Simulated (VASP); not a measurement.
## AlSi16H7Cl3: single point with LDA

System: AlSi16H7Cl3, a slab with vacuum.

```xyz
27
Lattice="7.6792 0.0000 0.0000 3.8396 6.6504 0.0000 0.0000 0.0000 17.8688" Properties=species:S:1:pos:R:3 pbc="T T T"
H     1.9198    1.1084    1.0000
H     5.7594    1.1084    1.0000
H     3.8396    4.4336    1.0000
H     7.6792    4.4336    1.0000
H     3.7794   -0.0296    7.8444
H     1.9447    3.3095    7.8593
H     5.6600    3.5294    7.6947
Si    1.9198    1.1084    2.5000
Si    5.7594    1.1084    2.5000
Si    3.8396    4.4336    2.5000
Si    7.6792    4.4336    2.5000
Si    0.0002    2.2188    3.2450
Si    3.8387    2.2136    3.2375
Si    1.9179    5.5416    3.2483
Si    5.7617    5.5434    3.2126
Si    0.0355    2.1954    5.5877
Si    3.8112    2.1882    5.5727
Si    1.9184    5.5353    5.5864
Si    5.7610    5.5685    5.5350
Si    0.0000   -0.0175    6.2730
Si    3.8383   -0.0191    6.3447
Si    1.9309    3.3292    6.3571
Si    5.7567    3.3243    6.1648
Al    5.9621    2.8509    9.3148
Cl    6.3804    0.8176    8.9565
Cl    7.5865    4.0739    9.7716
Cl    4.0582    3.2886   10.0324
```

```
Program             : VASP 6.6.1
Task                : single point
Functional          : LDA
Potentials or basis : VASP PAW LDA potentials, release 64 (H, Si, Al, Cl)
Cutoff              : 400 eV
k mesh              : 2 × 2 × 1
Occupations         : gaussian, width 0.05 eV
Spin                : collinear spin
Starting moments    : [0.0, 0.0, 0.0, 0.0, 0.0, 0.0, 0.0, 0.0, 0.0, 0.0, 0.0, 0.0, 0.0, 0.0, 0.0, 0.0, 0.0, 0.0, 0.0, 0.22, 0.0, 0.0, 0.0, 0.0, 0.0, 0.0, 0.0] μB
```

| Property | Result |
| --- | --- |
| Largest force | 0.177 eV/Å |
| Band gap on the k mesh | 0.31 eV (least direct gap 0.47 eV) |
| Net moment | 1.00 μB per cell |
| Site moments | H +0.00, +0.01, -0.00 (each value once); Si -0.00, +0.03, +0.01, +0.00, +0.02, +0.22 (each value once); Al +0.00; Cl +0.03, +0.00 (each value once) μB |
| Valence electrons inside the program's atomic spheres | H 0.55, 0.60 (each value once); Si 1.74, 1.72, 1.73, 1.68, 1.71 (each value once); Al 0.77; Cl 5.12, 5.13 (each value once) |

Forces in eV/Å, atoms in the order of the input:
```
H   -0.012  0.029 -0.080
H    0.012  0.002 -0.071
H   -0.018 -0.015 -0.076
H    0.023 -0.024 -0.115
H   -0.001 -0.003  0.009
H   -0.001  0.001  0.007
H   -0.003  0.009 -0.021
Si  -0.031  0.046  0.039
Si   0.022 -0.042  0.171
Si  -0.066  0.008  0.118
Si   0.071 -0.006 -0.034
Si  -0.022  0.008  0.002
Si   0.021  0.014  0.006
Si   0.004 -0.003  0.000
Si  -0.003 -0.024  0.005
Si   0.021 -0.010  0.015
Si  -0.019 -0.014  0.002
Si  -0.004  0.000  0.013
Si   0.002  0.023  0.016
Si  -0.011 -0.004  0.000
Si   0.008  0.000 -0.004
Si   0.002  0.009 -0.003
Si  -0.004 -0.002 -0.011
Al   0.014 -0.019  0.024
Cl   0.002  0.012 -0.006
Cl  -0.003  0.003 -0.005
Cl  -0.005  0.003 -0.002
```

Levels at points of the mesh, in eV from the valence-band top:
Spin up:
```csv
k point,band 45,band 46,band 47,band 48,band 49,band 50,band 51,band 52
"(0.00, 0.00, 0.00)",-1.10,-0.45,-0.45,-0.17,0.73,0.86,0.88,1.42
"(0.50, 0.00, 0.00)",-1.98,-1.23,-1.19,-0.01,1.24,1.50,2.07,2.17
"(0.50, 0.50, 0.00)",-1.94,-1.25,-1.17,-0.01,1.29,1.40,2.07,2.20
"(0.00, 0.50, 0.00)",-2.00,-1.23,-1.19,0.00,1.27,1.44,2.04,2.20
```
Spin down:
| k point | band 43 | band 44 | band 45 | band 46 | band 47 | band 48 | band 49 | band 50 | band 51 | band 52 |
| --- | --- | --- | --- | --- | --- | --- | --- | --- | --- | --- |
| (0.00, 0.00, 0.00) | -1.68 | -1.08 | -1.07 | -0.42 | -0.42 | 0.31 | 0.76 | 0.89 | 0.92 | 1.46 |
| (0.50, 0.00, 0.00) | -2.01 | -1.99 | -1.94 | -1.22 | -1.14 | 0.49 | 1.26 | 1.58 | 2.09 | 2.21 |
| (0.50, 0.50, 0.00) | -2.09 | -2.01 | -1.91 | -1.20 | -1.16 | 0.49 | 1.36 | 1.41 | 2.11 | 2.22 |
| (0.00, 0.50, 0.00) | -2.07 | -2.01 | -1.97 | -1.22 | -1.14 | 0.50 | 1.28 | 1.52 | 2.06 | 2.22 |

Wall time 34 min on 1 thread of Intel Xeon 8259CL (shared host), peak memory 0.69 GiB.

Caveat: the k points lie up to 0.47 Å⁻¹ apart; there is no dipole correction, which matters where the two faces differ.
